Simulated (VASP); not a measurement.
Set up this calculation in VASP 6.6.1, as the native input.

```yaml
Task: single point
Functional: PBE
Potentials_or_basis: VASP PAW PBE potentials, release 64 (Cu, O)
Cutoff: 600 eV
k_mesh: 14 × 14 × 8
Occupations: gaussian, width 0.1 eV
Spin: no spin polarisation
Dipole_correction: no
Further_INCAR_settings: ALGO = Normal; EDIFF = 1e-06; NBANDS = 25
```

The structure of CuO lies in POSCAR:

```
CuO
1.0
    2.0193860159     -2.0246131411      0.1582590644
    2.0193894224      2.0246098097      0.1582582155
   -0.4014206601      0.0000014105      5.1176365319
Cu O
2 2
Direct
    0.0000000000      0.5000000000      0.0000000000
    0.5000000000      0.0000000000      0.5000000000
    0.5000207415      0.4999792585      0.2500000000
    0.4999792585      0.5000207415      0.7500000000
```

These files were run (other wordings do the same):

INCAR

```
SYSTEM = CuO
PREC = Accurate ; ENCUT = 600
EDIFF = 1E-6 ; ISMEAR = 0
SIGMA = 0.1 ; LREAL = .False.
LASPH = .True. ; NELM = 120
ALGO = Normal ; ISIF = 2
LWAVE = .False. ; LCHARG = .True.
GGA = PE ; LELF = .True.
LVHAR = .True. ; NBANDS = 25
GGA_COMPAT = .False.
```

KPOINTS

```
regular mesh
0
Gamma
  14 14 8
  0 0 0
```

Potentials or basis: VASP PAW PBE potentials, release 64 (Cu, O).

The run is started by

```bash
$ cat potpaw_PBE.64/Cu/POTCAR potpaw_PBE.64/O/POTCAR > POTCAR
$ mpirun -np 1 vasp_std > vasp.out
```

It gave:

```json
{
 "Pressure": "10.3 GPa",
 "Band gap on the k mesh": "zero (bands 17 and 18 overlap by 1.15 eV)"
}
```

Caveat: the cell stands under pressure; semilocal functionals often make such compounds metallic where correlation or magnetic order opens a gap, which also shifts bond lengths.

It took 13 min on 1 thread of Oxide Virtual Turin-like Processor (shared host), peak memory 0.5 GiB.
